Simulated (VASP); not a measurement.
A run of VASP 6.6.1 is set up as follows.

File INCAR:

```
SYSTEM = Al36H
PREC = Accurate ; ENCUT = 520
EDIFF = 1E-6 ; ISMEAR = 0
SIGMA = 0.1 ; LREAL = Auto
LASPH = .True. ; NELM = 60
ALGO = Normal ; ISIF = 2
LWAVE = .False. ; LCHARG = .True.
LDIPOL = .True. ; IDIPOL = 3
DIPOL = 0.5 0.5 0.379 ; GGA = PE
IVDW = 12 ; LELF = .True.
LVHAR = .True. ; LVACPOTAV = .True.
NBANDS = 78
```

Contents of KPOINTS:

```
Automatic mesh
0
Gamma
  6 6 1
  0 0 0
```

The input POSCAR:

```
Al36H
1.0
    5.6288445221      0.0000000000      0.0000000000
   -2.8144222610      4.8747223501      0.0000000000
    0.0000000000      0.0000000000     35.8073562139
Al H
36 1
Direct
    0.1666666667      0.3333333333      0.1117088895
    0.1666666667      0.8333333333      0.1117088895
    0.6666666667      0.3333333333      0.1117088895
    0.6666666667      0.8333333333      0.1117088895
    0.0000000000      0.0000000000      0.1762280837
    0.0000000000      0.5000000000      0.1762280837
    0.5000000000      0.0000000000      0.1762280837
    0.5000000000      0.5000000000      0.1762280837
    0.3333333333      0.1666666667      0.2407472780
    0.3333333333      0.6666666667      0.2407472780
    0.8333333333      0.1666666667      0.2407472780
    0.8333333333      0.6666666667      0.2407472780
    0.0000000000      0.0000000000      0.3052664723
    0.0000000000      0.5000000000      0.3052664723
    0.5000000000      0.0000000000      0.3052664723
    0.5000000000      0.5000000000      0.3052664723
    0.1666666667      0.3333333333      0.3692823671
    0.1666666667      0.8333333333      0.3692823671
    0.6666666667      0.3333333333      0.3692823671
    0.6666666667      0.8333333333      0.3692823671
    0.0000000000      0.0000000000      0.4332765596
    0.0000000000      0.5000000000      0.4332765596
    0.5000000000      0.0000000000      0.4332765596
    0.5000000000      0.5000000000      0.4332765596
    0.3333333333      0.1666666667      0.4981718464
    0.3333333333      0.6666666667      0.4981718464
    0.8333333333      0.1666666667      0.4981718464
    0.8333333333      0.6666666667      0.4981718464
    0.0000000000      0.0000000000      0.5626837009
    0.0000000000      0.5000000000      0.5626837009
    0.5000000000      0.0000000000      0.5626837009
    0.5000000000      0.5000000000      0.5626837009
    0.1666666667      0.3333333333      0.6285679423
    0.1666666667      0.8333333333      0.6285679423
    0.6666666667      0.3333333333      0.6285679423
    0.6666666667      0.8333333333      0.6285679423
    0.2500000000      0.5000000000      0.7207277762
```

Potentials or basis: VASP PAW PBE potentials, release 64 (Al, H).

Run with:

```console
$ cat potpaw_PBE.64/Al/POTCAR potpaw_PBE.64/H/POTCAR > POTCAR
$ mpirun -np 1 vasp_std > vasp.out
```

**Question.** Predict the largest force.

**Answer.** 0.752 eV/Å.

**Question.** Estimate the dispersion energy per atom.

**Answer.** -0.304 eV.

**Question.** What does it give for the band gap on the k mesh?

**Answer.** Zero (an odd number of electrons rules out a gap without spin polarisation).

Forces on the atoms (eV/Å):
```
Al   0.000  0.015 -0.118
Al   0.008 -0.011 -0.112
Al   0.000  0.007 -0.109
Al  -0.008 -0.011 -0.112
Al   0.000  0.022  0.116
Al   0.033 -0.002  0.108
Al   0.000 -0.018  0.124
Al  -0.033 -0.002  0.108
Al  -0.007  0.013 -0.022
Al   0.000 -0.017 -0.024
Al   0.007  0.013 -0.022
Al   0.000 -0.010 -0.022
Al   0.000  0.006  0.011
Al   0.021  0.006  0.033
Al   0.000 -0.016  0.011
Al  -0.021  0.006  0.033
Al   0.000  0.013  0.017
Al   0.005 -0.010 -0.001
Al   0.000  0.006 -0.020
Al  -0.005 -0.010 -0.001
Al   0.000  0.010  0.007
Al   0.022  0.000  0.011
Al   0.000 -0.011  0.043
Al  -0.022  0.000  0.011
Al   0.001  0.002 -0.005
Al   0.000 -0.004 -0.039
Al  -0.001  0.002 -0.005
Al   0.000  0.008  0.009
Al   0.000 -0.008 -0.020
Al  -0.003 -0.003  0.007
Al   0.000  0.012 -0.020
Al   0.003 -0.003  0.007
Al   0.000  0.061  0.519
Al   0.002 -0.005  0.096
Al   0.000 -0.006  0.038
Al  -0.002 -0.005  0.096
H    0.000 -0.045 -0.751
```

Timing: the PBE+D3(BJ) single point behind this (37 atoms in its input) took 1.7 h of wall time on one MPI rank of Intel Xeon 8259CL. The host was shared, so the time is rough.
